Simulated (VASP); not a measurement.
Wanted: the native input for a VASP 6.6.1 run.

- Task: single point
- Functional: LDA
- Potentials or basis: VASP PAW LDA potentials, release 64 (Al, N)
- Cutoff: 520 eV
- k mesh: 9 × 9 × 1
- Occupations: gaussian, width 0.02 eV
- Spin: no spin polarisation
- Dipole correction: yes
- Further INCAR settings: ALGO = Normal; EDIFF = 1e-06; NBANDS = 11; NELMDL = -8

The structure of AlN lies in POSCAR:

```
AlN
1.0
    3.2450000000      0.0000000000      0.0000000000
   -1.6225000000      2.8102524353      0.0000000000
    0.0000000000      0.0000000000     28.0000000000
Al N
1 1
Direct
    0.3333333333      0.6666666667      0.5127500000
    0.6666666667      0.3333333333      0.4872500000
```

One way to write it, as run:

INCAR

```
SYSTEM = AlN
  ALGO = Normal
  DIPOL = 0.5 0.5 0.500
  EDIFF = 1E-6
  ENCUT = 520
  GGA_COMPAT = .FALSE.
  IDIPOL = 3
  ISIF = 2
  ISMEAR = 0
  LASPH = .TRUE.
  LCHARG = .FALSE.
  LDIPOL = .TRUE.
  LREAL = .FALSE.
  LWAVE = .FALSE.
  NBANDS = 11
  NELM = 120
  NELMDL = -8
  PREC = Accurate
  SIGMA = 0.02
```

KPOINTS

```
k-points
0
G
  9 9 1
  0 0 0
```

Potentials or basis: VASP PAW LDA potentials, release 64 (Al, N).

Command:

```console
$ cat potpaw_LDA.64/Al/POTCAR potpaw_LDA.64/N/POTCAR > POTCAR
$ mpirun -np 1 vasp_std > vasp.out
```

Results of the run:

- Largest force: 4.733 eV/Å
- Band gap on the k mesh: 1.11 eV

Run time: 71 s on 1 thread of Intel Xeon 8481C, with other jobs on the host, peak memory 0.27 GiB.
